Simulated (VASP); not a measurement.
Write the native input for VASP 6.6.1 that does the following.

```yaml
Task: single point
Functional: PBEsol
Potentials_or_basis: VASP PAW PBE potentials, release 64 (Hf_pv)
Cutoff: 520 eV
k_mesh: 18 × 18 × 8
Occupations: gaussian, width 0.1 eV
Spin: no spin polarisation
Dipole_correction: no
Further_INCAR_settings: ALGO = Fast; EDIFF = 1e-06; NBANDS = 17
```

The structure of Hf lies in POSCAR:

```
Hf
1.0
    3.2238342916      0.0000000000      0.0000000000
   -1.6119171458      2.7919223941      0.0000000000
    0.0000000000      0.0000000000      5.0879914631
Hf
2
Direct
    0.3333333333      0.6666666667      0.2500000000
    0.6666666667      0.3333333333      0.7500000000
```

One way to write it, as run:

INCAR

```
SYSTEM = Hf
PREC = Accurate ; ENCUT = 520
EDIFF = 1E-6 ; ISMEAR = 0
SIGMA = 0.1 ; LREAL = .FALSE.
LASPH = .TRUE. ; NELM = 100
ALGO = Fast ; ISIF = 2
LWAVE = .FALSE. ; LCHARG = .FALSE.
GGA = PS ; NBANDS = 17
```

KPOINTS

```
Automatic mesh
0
G
  18 18 8
  0 0 0
```

Potentials or basis: VASP PAW PBE potentials, release 64 (Hf_pv).

Run with:

```bash
$ cat potpaw_PBE.64/Hf_pv/POTCAR > POTCAR
$ mpirun -np 1 vasp_std > vasp.out
```

It gave:

The pressure is -6.3 GPa and the band gap on the k mesh is zero (bands 10 and 11 overlap by 1.57 eV).

Caveat: the cell stands under tension; the PAW data sets were made with another functional, which shifts forces and pressure a little; spin-orbit coupling is left out, which moves the levels of the heavy elements.

It took 56 s on 1 thread of Intel(R) Xeon(R) 6975P-C (Granite Rapids), on a shared host, peak memory 0.24 GiB.
